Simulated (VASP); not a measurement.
Crystal: Fe.

```
Fe
1.0
    -1.36502    1.36502    1.36502
     1.36502   -1.36502    1.36502
     1.36502    1.36502   -1.36502
Fe
1
Cartesian
  0.0000 0.0000 0.0000
```

Base run:

| Quantity | Value |
| --- | --- |
| Program | VASP 6.6.1 |
| Functional | r2SCAN |
| Potentials or basis | VASP PAW PBE potentials, release 64 (Fe) |
| Cutoff | 520 eV |
| k mesh | 16 × 16 × 16 |
| Occupations | fermi-dirac, width 0.1 eV |
| Spin | no spin polarisation |

Its results: band gap on the k mesh zero (band 4 reaches 7.99 eV, above the bottom of band 5 at 5.86 eV); pressure 0.7 GPa.

The run is repeated on the same cell with these changes: occupations from fermi-dirac, width 0.1 eV to gaussian, width 0.03 eV. What comes out?

Band gap on the k mesh zero (band 4 reaches 7.96 eV, above the bottom of band 5 at 5.84 eV); pressure -0.2 GPa.

Caveats: the PAW data sets were made with another functional, which shifts forces and pressure a little; the run has no spin polarisation.

Time and hardware: of two timed runs behind this (r2SCAN single point), the shorter took 89 s of wall time and the longer 1.7 min, on one MPI rank of Intel Xeon 8259CL. Launch command: `mpirun -np 1 vasp_std > vasp.out`. The hosts were shared with other jobs.
